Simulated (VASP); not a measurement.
Sr2TeO: single point with PBEsol

Sr2TeO:

```xyz
4
Lattice="2.0688 1.1944 7.0355 -2.0688 1.1944 7.0355 0.0000 -2.3889 7.0355" Properties=species:S:1:pos:R:3 pbc="T T T"
O     2.0688    1.1944    7.0355
Te    0.0000    0.0000   10.5532
Sr    0.0000    0.0000    5.6599
Sr    0.0000    0.0000   15.4464
```

```json
{"Program": "VASP 6.6.1", "Task": "single point", "Functional": "PBEsol", "Potentials or basis": "VASP PAW PBE potentials, release 64 (O, Te, Sr_sv)", "Cutoff": "600 eV", "k mesh": "4 × 4 × 4", "Occupations": "gaussian, width 0.01 eV", "Spin": "no spin polarisation", "Dipole correction": "no", "Further INCAR settings": "ALGO = Normal; EDIFF = 1e-06; NBANDS = 24"}
```

The pressure is -1.4 GPa and the largest force is 0.076 eV/Å. The band gap on the k mesh is 0.95 eV (least direct gap 1.00 eV).

Forces on the atoms (eV/Å):
```
O    0.000  0.000  0.000
Te   0.000  0.000  0.000
Sr   0.000  0.000 -0.076
Sr   0.000  0.000  0.076
```

Levels at points of the mesh, in eV from the valence-band top:
| k point | band 14 | band 15 | band 16 | band 17 | band 18 | band 19 |
| --- | --- | --- | --- | --- | --- | --- |
| (0.00, 0.00, 0.00) | -1.51 | 0.00 | 0.00 | 1.00 | 3.05 | 3.05 |
| (0.50, 0.00, 0.00) | -2.52 | -2.18 | -0.88 | 1.90 | 2.32 | 3.54 |
| (0.50, 0.50, 0.00) | -2.44 | -1.83 | -0.83 | 0.95 | 3.49 | 3.84 |
| (0.50, 0.50, 0.50) | -2.82 | -0.18 | -0.18 | 2.07 | 3.00 | 3.50 |

Wall time 2.5 min on 1 thread of Intel Xeon 8481C, on a shared host, peak memory 0.48 GiB.

Caveat: the k points lie up to 0.44 Å⁻¹ apart; the PAW data sets were made with another functional, which shifts forces and pressure a little; spin-orbit coupling is left out, which moves the levels of the heavy elements. A k mesh can miss the band edges.
